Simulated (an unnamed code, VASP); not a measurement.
# Sb: VASP beside the unnamed code

```
Sb
1.0
     4.99291    0.00000    0.00000
    -2.49645    4.32399    0.00000
     0.00000    0.00000    6.34661
Sb
4
Direct
  0.00000 0.00000 0.25000
  0.00000 0.00000 0.75000
  0.33333 0.66667 0.75000
  0.66667 0.33333 0.25000
```

Alike in both runs: functional PBEsol; k mesh 6 × 6 × 2; occupations gaussian, width 0.1 eV; no spin polarisation.

The unnamed code relaxed the structure, and its values are those at the end. VASP's run is a single point on that final structure, the one shown.

|  | VASP | unnamed code |
| --- | --- | --- |
| version | VASP 6.6.1 | unnamed code |
| potentials or method | VASP PAW PBE potentials, release 64 (Sb) | scalar-relativistic, plane waves, PAW |
| plane-wave cutoff (eV) | 500 | 420 |
| valence electrons in the cell | 20 | 60 |

The unnamed code gave:

| Item | Value |
| --- | --- |
| gap on the k mesh at the Fermi level (eV) | none |
| pressure (GPa) | 0.0 |

Question: Estimate VASP's values.

Answer: gap on the k mesh at the Fermi level (eV): none; pressure (GPa): 0.2.

VASP's potentials were made for PBE, not for PBEsol. A gap of «none» marks a metal or a gap that the smearing closes. VASP's potentials hold 20 valence electrons a cell and the unnamed code's 60, so a difference there can come from the potentials and not from the codes.

The k mesh is coarse, so the values compare programs but aren't converged. Neither program's run includes spin-orbit coupling.
